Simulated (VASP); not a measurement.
# B2SbP3 (P-3m1) in VASP: single point with PBE

Aim: the single point of B2SbP3 with PBE.

All numbers are computed with VASP 6.6.1; they aren't measurements. Logs are shortened: lines on timing, memory, paths and dates and some standing lists are left out, and cuts for length are marked.

## Step 1: The cell of the first run

It takes space group P-3m1 (No. 164, trigonal). Conventional cell: a = 3.160 Å, b = 3.160 Å, c = 10.071 Å, α = 90.00°, β = 90.00°, γ = 120.00°. Within 2.6 Å of B (site symmetry 3m) lie 6 P at 1.99 to 2.40 Å. Within 4.2 Å of Sb (site symmetry -3m) lie 6 Sb at 3.16 Å and 6 P at 3.25 Å and 6 B at 3.93 Å. Within 3.2 Å of P (site symmetry -3m) lie 6 B at 2.40 Å and 12 P at 2.98 to 3.16 Å. Within 2.6 Å of P (site symmetry 3m) lie 3 B at 1.99 Å.

## Step 2: Single point, PBE

POSCAR reads:

```
B2SbP3
1.0
    3.1600342067      0.0000000000      0.0000000000
   -1.5800171033      2.7366698998      0.0000000000
    0.0000000000      0.0000000000     10.0712759965
B Sb P
2 1 3
Direct
    0.3333333333      0.6666666667      0.6547181376
    0.6666666667      0.3333333333      0.3452818624
    0.0000000000      0.0000000000      0.0000000000
    0.0000000000      0.0000000000      0.5000000000
    0.3333333333      0.6666666667      0.2666357273
    0.6666666667      0.3333333333      0.7333642727
```

INCAR.step1 reads:

```
ALGO     = Normal         # electronic algorithm
EDIFF    = 1E-6           # SCF threshold, eV
ENCUT    = 420            # plane-wave cutoff, eV
GGA      = PE             # functional
GGA_COMPAT= False        
ISIF     = 2              # what is computed and relaxed
ISMEAR   = 0              # smearing method
LASPH    = True           # aspherical terms in the spheres
LCHARG   = True           # write CHGCAR
LORBIT   = 11             # projections on sites
LREAL    = False          # projectors in reciprocal space
LWAVE    = False          # write WAVECAR
NBANDS   = 22             # bands
NEDOS    = 2001           # points of the DOS
NELM     = 120            # most SCF steps
PREC     = Accurate       # precision mode
SIGMA    = 0.1            # smearing width, eV
```

KPOINTS.step1 reads:

```
k-points
0
Gamma
  12 12 4
```

INCAR.step2 reads:

```
ALGO     = Normal         # electronic algorithm
EDIFF    = 1E-6           # SCF threshold, eV
ENCUT    = 420            # plane-wave cutoff, eV
GGA      = PE             # functional
GGA_COMPAT= False        
ICHARG   = 11             # starting density
ISIF     = 2              # what is computed and relaxed
ISMEAR   = -5             # smearing method
LASPH    = True           # aspherical terms in the spheres
LCHARG   = False          # write CHGCAR
LORBIT   = 10             # projections on sites
LREAL    = False          # projectors in reciprocal space
LWAVE    = False          # write WAVECAR
NEDOS    = 2001           # points of the DOS
NELM     = 120            # most SCF steps
PREC     = Accurate       # precision mode
SIGMA    = 0.1            # smearing width, eV
```

KPOINTS.step2 reads:

```
k-points
0
Gamma
  18 18 6
```

Potentials or basis: VASP PAW PBE potentials, release 64 (B, Sb, P).

Run with:

```sh
cat potpaw_PBE.64/B/POTCAR potpaw_PBE.64/Sb/POTCAR potpaw_PBE.64/P/POTCAR > POTCAR
cp INCAR.step1 INCAR
cp KPOINTS.step1 KPOINTS
mpirun -np 1 vasp_std > vasp.out
cp INCAR.step2 INCAR
cp KPOINTS.step2 KPOINTS
mpirun -np 1 vasp_std > vasp.out
```

OUTCAR:

```text
EDIFF = 1E-6
   ENCUT = 420
   GGA = PE
   ICHARG = 11
   ISIF = 2
   ISMEAR = -5
   LASPH = True
   LORBIT = 10
   LREAL = False
   NELM = 120
   PREC = Accurate

 ion  position               nearest neighbor table
   1  0.333  0.667  0.655-   6 1.99   6 1.99   6 1.99   4 2.40   4 2.40   4 2.40
   2  0.667  0.333  0.345-   5 1.99   5 1.99   5 1.99   4 2.40   4 2.40   4 2.40
   3  0.000  0.000  0.000-   5 3.25   6 3.25   5 3.25   6 3.25   6 3.25   5 3.25
   4  0.000  0.000  0.500-   1 2.40   2 2.40   1 2.40   2 2.40   2 2.40   1 2.40
   5  0.333  0.667  0.267-   2 1.99   2 1.99   2 1.99   3 3.25   3 3.25   3 3.25
   6  0.667  0.333  0.733-   1 1.99   1 1.99   1 1.99   3 3.25   3 3.25   3 3.25

  LATTYP: Found a hexagonal cell.
 ALAT       =     3.1600342067
 C/A-ratio  =     3.1870781573

  Lattice vectors:

 A1 = (   3.1600342067,   0.0000000000,   0.0000000000)
 A2 = (  -1.5800171033,   2.7366698998,   0.0000000000)
 A3 = (   0.0000000000,   0.0000000000,  10.0712759965)

Analysis of symmetry for initial positions (statically):
=====================================================================
 Subroutine PRICEL returns:
 Original cell was already a primitive cell.

 Routine SETGRP: Setting up the symmetry group for a
 hexagonal supercell.

 Subroutine GETGRP returns: Found 12 space group operations
 (whereof 12 operations were pure point group operations)
 out of a pool of 24 trial point group operations.

The static configuration has the point symmetry D_3d.

Analysis of symmetry for dynamics (positions and initial velocities):
=====================================================================
 Subroutine PRICEL returns:
 Original cell was already a primitive cell.

 Routine SETGRP: Setting up the symmetry group for a
 hexagonal supercell.

 Subroutine GETGRP returns: Found 12 space group operations
 (whereof 12 operations were pure point group operations)
 out of a pool of 24 trial point group operations.

The dynamic configuration has the point symmetry D_3d.

 Subroutine INISYM returns: Found 12 space group operations
 (whereof 12 operations are pure point group operations),
 and found     1 'primitive' translations

----------------------------------------------------------------------------------------

                                     Primitive cell

  volume of cell :      87.0961

  direct lattice vectors                    reciprocal lattice vectors
     3.160034207  0.000000000  0.000000000     0.316452271  0.182703804  0.000000000
    -1.580017103  2.736669900  0.000000000     0.000000000  0.365407607  0.000000000
     0.000000000  0.000000000 10.071275997     0.000000000  0.000000000  0.099292284

  length of vectors
     3.160034207  3.160034207 10.071275997     0.365407607  0.365407607  0.099292284

  position of ions in fractional coordinates (direct lattice)
     0.333333333  0.666666667  0.654718138
     0.666666667  0.333333333  0.345281862
     0.000000000  0.000000000  0.000000000
     0.000000000  0.000000000  0.500000000
     0.333333333  0.666666667  0.266635727
     0.666666667  0.333333333  0.733364273

  ion indices of the primitive-cell ions
   primitive index   ion index
                 1           1
                 2           2
                 3           3
                 4           4
                 5           5
                 6           6

----------------------------------------------------------------------------------------

 KPOINTS: k-points

Automatic generation of k-mesh.
 Grid dimensions read from file:
 generate k-points for:   18   18    6

 Generating k-lattice:

  Cartesian coordinates                     Fractional coordinates (reciprocal lattice)
     0.017580682  0.010150211  0.000000000     0.055555556 -0.000000000  0.000000000
     0.000000000  0.020300423  0.000000000     0.000000000  0.055555556  0.000000000
     0.000000000  0.000000000  0.016548714     0.000000000  0.000000000  0.166666667

  Length of vectors
     0.020300423  0.020300423  0.016548714

  Shift w.r.t. Gamma in fractional coordinates (k-lattice)
     0.000000000  0.000000000  0.000000000

 TETIRR: Found   2825 inequivalent tetrahedra from    11664

 Subroutine IBZKPT returns following result:
 ===========================================

 Found    202 irreducible k-points:

 Following reciprocal coordinates:
            Coordinates               Weight
  0.000000  0.000000  0.000000      1.000000
  0.055556  0.000000  0.000000      6.000000
  0.111111  0.000000  0.000000      6.000000
  0.166667  0.000000  0.000000      6.000000
  0.222222  0.000000  0.000000      6.000000
  0.277778  0.000000  0.000000      6.000000
[... 16 lines left out ...]
  0.333333  0.111111  0.000000     12.000000
  0.388889  0.111111  0.000000     12.000000
 [... further k-points ...]
   k-points           NKPTS =    202   k-points in BZ     NKDIM =    202   number of bands    NBANDS=     17
   number of dos      NEDOS =   2001   number of ions     NIONS =      6
   total plane-waves  NPLWV =  40320
   dimension x,y,z NGX =    24 NGY =   24 NGZ =   70
   dimension x,y,z NGXF=    48 NGYF=   48 NGZF=  140
   ions per type =               2   1   3
   NGX,Y,Z   is equivalent  to a cutoff of  12.63, 12.63, 11.55 a.u.
   NGXF,Y,Z  is equivalent  to a cutoff of  25.25, 25.25, 23.11 a.u.
 SYSTEM =  unknown system
   PREC   = accura    normal or accurate (medium, high low for compatibility)
   ISTART =      0    job   : 0-new  1-cont  2-samecut
   ICHARG =     11    charge: 1-file 2-atom 10-const
   ISPIN  =      1    spin polarized calculation?
   LNONCOLLINEAR =      F non collinear calculations
   LSORBIT =      F    spin-orbit coupling
   LASPH  =      T    aspherical Exc in radial PAW
   ENCUT  =  420.0 eV  30.87 Ry    5.56 a.u.   5.28  5.28 16.83*2*pi/ulx,y,z
   NELM   =    120;   NELMIN=  2; NELMDL=  0     # of ELM steps
   EDIFF  = 0.1E-05   stopping-criterion for ELM
   LREAL  =      F    real-space projection
   EDIFFG = 0.1E-04   stopping-criterion for IOM
   NSW    =      0    number of steps for IOM
   IBRION =     -1    ionic relax: 0-MD 1-quasi-New 2-CG
   NFREE  =      0    steps in history (QN), initial steepest desc. (CG)
   ISIF   =      2    stress and relaxation
   ISYM   =      2    0-nonsym 1-usesym 2-fastsym
   POTIM  = 0.5000    time-step for ionic-motion
   TEBEG  =    0.0;   TEEND  =   0.0 temperature during run
   PSTRESS=    0.0 pullay stress
   NELECT =      26.0000    total number of electrons
   NUPDOWN=      -1.0000    fix difference up-down
   EMIN   =  10.00;   EMAX   =-10.00  energy-range for DOS
   EFERMI =   0.00;   METHOD = LEGACY
   ISMEAR =    -5;   SIGMA  =   0.10  broadening in eV -4-tet -1-fermi 0-gaus
   EFERMI_NEDOS =   21; number of points for ismear=-14 and -15
   IALGO  =     38    algorithm
   IMIX   =      4    mixing-type and parameters
     AMIX     =   0.40;   BMIX     =  1.00
     AMIX_MAG =   1.60;   BMIX_MAG =  1.00
  volume/ion in A,a.u.               =      14.52        97.96
  Fermi-wavevector in a.u.,A,eV,Ry     =   1.094124  2.067594 16.287622  1.197106
  Thomas-Fermi vector in A             =   2.230422
   LORBIT       =     10    0 simple, 1 ext, 2 COOP (PROOUT), +10 PAW based schemes
   GGA     = PE    functional components
   LHFCALC =     F    Hartree Fock is set to
   AEXX    =    0.0000 exact exchange contribution
   IVDW    =     0    specifies the selected vdW correction
   LEPSILON=     F    determine dielectric tensor
   LRPA    =     F    only Hartree local field effects (RPA)
 non-spin polarized calculation
 Fermi weights with tetrahedron method with Bloechl corrections
  energy-cutoff  :      420.00
  volume of cell :       87.10
 maximum number of plane-waves:      1723
 NGX is ok and might be reduce to    24

 number of electron      26.0000001 magnetization

 Free energy of the ion-electron system (eV)
  ---------------------------------------------------
  ext. energy  EPLUGINS =         0.00000000
  ---------------------------------------------------
  free energy    TOTEN  =       -31.21827568 eV

  energy without entropy =      -31.21827568  energy(sigma->0) =      -31.21827568

 E-fermi :   8.5219     XC(G=0): -10.9633

 val. band max:        8.5801421428   @ k =   0.3333   0.0000   0.3333
 cond. band min:       8.4363646387   @ k =   0.5000   0.0000   0.0000
 fundamental gap:     -0.1437775041
 Fermi energy:         8.5218791336

 k-point     1 :       0.0000    0.0000    0.0000
  band No.  band energies     occupation
      1      -7.3108      2.00000
      2      -6.1350      2.00000
      3      -4.2768      2.00000
      4      -2.3454      2.00000
      5       0.8742      2.00000
      6       5.8857      2.00000
[... 9 lines left out ...]
     16      12.0858      0.00000
     17      12.7850      0.00000

 k-point     2 :       0.0556    0.0000    0.0000
  band No.  band energies     occupation
      1      -7.2571      2.00000
      2      -6.0829      2.00000
      3      -4.2174      2.00000
      4      -2.2933      2.00000
      5       0.9283      2.00000
      6       5.9280      2.00000
[... 9 lines left out ...]
     16      12.2400      0.00000
     17      13.2273      0.00000
[... 421 lines left out ...]
 k-point    24 :       0.3889    0.1111    0.0000
  band No.  band energies     occupation
      1      -3.8892      2.00000
      2      -3.0728      2.00000
      3      -1.9691      2.00000
      4      -0.4347      2.00000
      5      -0.1007      2.00000
      6       1.5029      2.00000
[... 9 lines left out ...]
     16       9.7782      0.00000
     17      10.2506      0.00000

 [... further k-points ...]

------------------------ aborting loop because EDIFF is reached ----------------------------------------

  FORCE on cell =-STRESS in cart. coord.  units (eV):
  Direction    XX          YY          ZZ          XY          YZ          ZX
  --------------------------------------------------------------------------------------
  -------------------------------------------------------------------------------------
  Total       -0.1582441     -0.1582441      0.0695364     -0.0000000     -0.0000000     -0.0000000
  in kB       -2.9109812     -2.9109812      1.2791570     -0.0000000     -0.0000000     -0.0000000
  external PRESSURE =      -1.5142685 kB  Pullay stress =       0.0000000 kB

 VOLUME and BASIS-vectors are now :
 -----------------------------------------------------------------------------
  energy-cutoff  :      420.00
  volume of cell :       87.10
      direct lattice vectors                 reciprocal lattice vectors
     3.160034207  0.000000000  0.000000000     0.316452271  0.182703804  0.000000000
    -1.580017103  2.736669900  0.000000000     0.000000000  0.365407607  0.000000000
     0.000000000  0.000000000 10.071275997     0.000000000  0.000000000  0.099292284

 POSITION                                       TOTAL-FORCE (eV/Angst)
 -----------------------------------------------------------------------------------
     -0.00000      1.82445      6.59385        -0.000000      0.000000     -0.013785
      1.58002      0.91222      3.47743         0.000000     -0.000000      0.013785
      0.00000      0.00000      0.00000         0.000000      0.000000      0.000000
      0.00000      0.00000      5.03564         0.000000      0.000000      0.000000
     -0.00000      1.82445      2.68536        -0.000000     -0.000000      0.061061
      1.58002      0.91222      7.38591         0.000000      0.000000     -0.061061
 -----------------------------------------------------------------------------------
    total drift:                                0.000000      0.000000      0.000000

  FREE ENERGIE OF THE ION-ELECTRON SYSTEM (eV)
  ---------------------------------------------------
  free  energy   TOTEN  =       -31.2182756800 eV

  energy  without entropy=      -31.2182756800  energy(sigma->0) =      -31.21827568

 total charge

# of ion       s       p       d       tot
------------------------------------------
    1        0.666   1.150   0.000   1.816
    2        0.666   1.150   0.000   1.816
    3        1.256   1.041   0.046   2.342
    4        1.174   1.130   0.000   2.303
    5        1.062   1.417   0.000   2.480
    6        1.062   1.417   0.000   2.480
--------------------------------------------------
tot          5.886   7.305   0.046  13.237
```

It took 3.3 min on 1 thread of Intel Xeon 8259CL, shared host; peak memory 0.36 GiB.

What came out:

- Valence electrons inside the program's atomic spheres: B 1.82; Sb 2.34; P 2.30, 2.48 (each value once)

Levels at points of the mesh, in eV from the Fermi level:
| k point | band 9 | band 10 | band 11 | band 12 | band 13 | band 14 | band 15 | band 16 | band 17 |
| --- | --- | --- | --- | --- | --- | --- | --- | --- | --- |
| (0.00, 0.00, 0.00) | -1.08 | -0.96 | -0.96 | 0.94 | 0.94 | 3.54 | 3.56 | 3.56 | 4.26 |
| (0.50, 0.00, 0.00) | -4.05 | -3.32 | -3.31 | -3.29 | -0.10 | -0.09 | 0.77 | 1.28 | 2.47 |
| (0.00, 0.00, 0.50) | -0.96 | -0.96 | 0.81 | 0.94 | 0.94 | 1.37 | 3.48 | 3.48 | 4.57 |
| (0.50, 0.00, 0.50) | -4.04 | -3.33 | -2.60 | -2.28 | -1.38 | -0.03 | 0.91 | 1.51 | 2.10 |

Caveat: spin-orbit coupling is left out, which moves the levels of the heavy elements.
